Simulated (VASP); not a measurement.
Runs of VASP 6.6.1 on MgSe. The structure is that of space group F-43m (No. 216), or close to it. The cells are those of the table. 

```tsv
level	cell	cutoff (eV)	smearing	gap on the mesh (eV)	pressure (GPa)
PBE	a = 4.226, b = 4.226, c = 4.205 Å, angles 60.2, 60.2, 59.7°, 2 atoms	600	fermi-dirac 0.02 eV	2.59	0.6
PBE	a = 4.247, b = 4.247, c = 4.205 Å, angles 60.3, 60.3, 59.3°, 2 atoms	600	fermi-dirac 0.02 eV	2.53	0.1
r2SCAN	a = 4.226, b = 4.226, c = 4.205 Å, angles 60.2, 60.2, 59.7°, 2 atoms	660	gaussian 0.01 eV	(a)	-0.7
r2SCAN	a = 4.269, b = 4.269, c = 4.205 Å, angles 60.5, 60.5, 59.0°, 2 atoms	660	gaussian 0.01 eV	3.15	-1.6
r2SCAN	a = 4.290, b = 4.290, c = 4.205 Å, angles 60.7, 60.7, 58.7°, 2 atoms	660	gaussian 0.01 eV	3.09	-2.0
PBE	a = 4.269, b = 4.269, c = 4.205 Å, angles 60.5, 60.5, 59.0°, 2 atoms	600	fermi-dirac 0.02 eV	2.48	-0.3
r2SCAN	a = 4.184, b = 4.184, c = 4.205 Å, angles 59.8, 59.8, 60.3°, 2 atoms	660	gaussian 0.01 eV	3.35	0.3
PBE	a = 4.290, b = 4.290, c = 4.205 Å, angles 60.7, 60.7, 58.7°, 2 atoms	600	fermi-dirac 0.02 eV	(b)	-0.7
r2SCAN	a = 4.163, b = 4.163, c = 4.205 Å, angles 59.7, 59.7, 60.7°, 2 atoms	660	gaussian 0.01 eV	3.38	(c)
r2SCAN	a = 4.247, b = 4.247, c = 4.205 Å, angles 60.3, 60.3, 59.3°, 2 atoms	660	gaussian 0.01 eV	3.20	-1.2
```

Alike in all rows: task single point; potentials or basis VASP PAW PBE potentials, release 64 (Mg, Se); no spin polarisation; k mesh 8 × 8 × 8.

Problem. Fill in the values left out.

Solution. (a) 3.26; (b) 2.43; (c) 0.8.

Caveats: the PAW data sets were made with another functional, which shifts forces and pressure a little (at least some runs).

A k mesh can miss the band edges, and the runs leave out spin-orbit coupling on Se.

Wall-clock times with 2 atoms in the input: PBE single point (4 runs), 18 to 21 s each; r2SCAN single point (6 runs), 80 to 98 s each. They ran on one MPI rank of Intel Xeon 6975P-C (Granite Rapids). Launch command: `mpirun -np 1 vasp_std > vasp.out`. This isn't a like-for-like benchmark. The hosts were shared, so the times are rough.
